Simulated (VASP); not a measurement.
Here is a VASP 6.6.1 calculation.

Contents of INCAR:

```
PREC     = Accurate       # precision mode
ENCUT    = 520            # plane-wave cutoff, eV
EDIFF    = 1E-7           # SCF threshold, eV
ISMEAR   = -1             # smearing method
SIGMA    = 0.05           # smearing width, eV
LREAL    = F              # projectors in reciprocal space
LASPH    = T              # aspherical terms in the spheres
NELM     = 80             # most SCF steps
ALGO     = Normal         # electronic algorithm
ISIF     = 2              # what is computed and relaxed
LWAVE    = F              # write WAVECAR
LCHARG   = F              # write CHGCAR
GGA      = PS             # functional
NBANDS   = 12             # bands
```

Contents of KPOINTS:

```
Automatic mesh
0
Gamma
  10 10 3
```

The input POSCAR:

```
Mg
1.0
    3.1338908191      0.0000000000      0.0000000000
   -1.5669454095      2.7140290620      0.0000000000
    0.0000000000      0.0000000000     10.1794008330
Mg
4
Direct
    0.6666666667      0.3333333333      0.7500000000
    0.0000000000      0.0000000000      0.5000000000
    0.3333333333      0.6666666667      0.2500000000
    0.0000000000      0.0000000000      0.0000000000
```

Potentials or basis: VASP PAW PBE potentials, release 64 (Mg).

Launch:

```bash
$ cat potpaw_PBE.64/Mg/POTCAR > POTCAR
$ mpirun -np 1 vasp_std > vasp.out
```

Q: Estimate the band gap on the k mesh.

A: Zero (bands 4 and 5 overlap by 1.87 eV).

Q: Predict the pressure.

A: 1.8 GPa.

Stress tensor (GPa, compression positive):
```
1.55 0.00 0.00
0.00 1.55 0.00
0.00 0.00 2.27
```

Caveat: the PAW data sets were made with another functional, which shifts forces and pressure a little.

Cost: the PBEsol single point behind this (4 atoms in its input) took 20 s of wall time on one MPI rank of AMD EPYC 7R13 (Zen 3). The host was shared with other jobs, which can slow a run.
